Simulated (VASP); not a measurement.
Set up this calculation in VASP 6.6.1, as the native input.

```yaml
Task: single point
Functional: PBEsol
Potentials_or_basis: VASP PAW PBE potentials, release 64 (Al, Ga_d, N)
Cutoff: 600 eV
k_mesh: 8 × 6 × 8
Occupations: gaussian, width 0.02 eV
Spin: no spin polarisation
Dipole_correction: no
Further_INCAR_settings: ALGO = Normal; EDIFF = 1e-06; NBANDS = 36
```

The structure of AlGaN2 lies in POSCAR:

```
AlGaN2
1.0
   -3.1099338352      0.0000000000      0.0000000000
    0.0000000000      5.3782430397      0.0010948088
    1.5549669176     -2.6901168413     -5.1201493838
Al Ga N
2 2 4
Direct
    0.0012609353      0.3334365531      0.0025218705
    0.7489444244      0.4147479453      0.4978888489
    0.4978934331      0.8314472569     -0.0042131339
    0.2502326744      0.9185163381      0.5004653488
    0.8158473042      0.1559641689      0.6316946084
    0.3079132618      0.6346893520      0.6158265236
    0.5629315067      0.2348506344      0.1258630135
    0.0609764602      0.7223477511      0.1219529203
```

This cell differs from its parent crystal: strained cell.

One way to write it, as run:

INCAR

```
SYSTEM = AlGaN2
ALGO = Normal
EDIFF = 1E-6
ENCUT = 600
GGA = PS
GGA_COMPAT = .FALSE.
ISIF = 2
ISMEAR = 0
LASPH = .TRUE.
LCHARG = .FALSE.
LREAL = .FALSE.
LWAVE = .FALSE.
NBANDS = 36
NELM = 120
PREC = Accurate
SIGMA = 0.02
```

KPOINTS

```
k-points
0
G
  8 6 8
  0 0 0
```

Potentials or basis: VASP PAW PBE potentials, release 64 (Al, Ga_d, N).

The run is started by

```bash
$ cat potpaw_PBE.64/Al/POTCAR potpaw_PBE.64/Ga_d/POTCAR potpaw_PBE.64/N/POTCAR > POTCAR
$ mpirun -np 1 vasp_std > vasp.out
```

It gave:

```
Pressure               : 3.8 GPa
Largest force          : 0.017 eV/Å
Band gap on the k mesh : 3.04 eV
```

Caveat: the cell differs from its parent crystal (strained cell); the stress differs along the axes, from 0 to 6 GPa; the PAW data sets were made with another functional, which shifts forces and pressure a little.

Wall time 9.4 min on 1 thread of Oxide Virtual Turin-like Processor, on a shared host, peak memory 0.46 GiB.
